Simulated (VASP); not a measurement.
The system is PrHRh3.

```
Pr H Rh
1.0
     4.52762    0.00000    0.00000
     0.00000    4.52762    0.00000
     0.00000    0.00000    4.58436
Pr H Rh
1 1 3
Direct
  0.00000 0.00000 0.50000
  0.50000 0.50000 0.50000
  0.50000 0.00000 0.50000
  0.00000 0.50000 0.50000
  0.00000 0.00000 0.00000
```

The cell was generated, and may not be a known phase.

```yaml
Program: VASP 6.6.1
Task: relaxation of cell and atoms
Functional: PBE
Potentials_or_basis: VASP PAW PBE potentials, release 64 (Pr_3, H, Rh_pv), 4f in core
Cutoff: 500 eV
k_mesh: 4 × 4 × 4
Occupations: gaussian, width 0.2 eV
Spin: no spin polarisation
```

At the start: pressure 35.5 GPa; volume 18.80 Å³/atom.

Question: How do energy, volume and symmetry change on relaxing?

Answer: Over 4 steps the energy falls by 563.6 meV/atom and the volume is 25.74 Å³/atom (+36.9 %); space group P4/mmm (No. 123, to 0.1 Å) before and after.

The path:
```
step  energy change (eV)  largest force (eV/Å)  pressure (GPa)  volume (Å³)
   1              0.0000                0.0000           35.51        93.98
   2             -1.8711                0.0000           -6.54       162.73
   3             -2.7946                0.0000            0.13       128.08
   4             -2.8179                0.0000           -0.01       128.69
```

Final structure:
```
CELL_PARAMETERS angstrom
5.02069 0.00000 0.00000
0.00000 5.02069 0.00000
0.00000 0.00000 5.10540
ATOMIC_POSITIONS crystal
Pr 0.00000 0.00000 0.50000
H 0.50000 0.50000 0.50000
Rh 0.50000 0.00000 0.50000
Rh 0.00000 0.50000 0.50000
Rh 0.00000 0.00000 0.00000
```

Caveat: the volume moved by over 15 % at a fixed basis, so the end points are rough.

Cost: the PBE cell relaxation behind this (5 atoms in its input) needed 1.9 min of wall time on one MPI rank of Intel Xeon 6975P-C (Granite Rapids). The command was `mpirun -np 1 vasp_std > vasp.out`. The host was shared, so the time is rough.
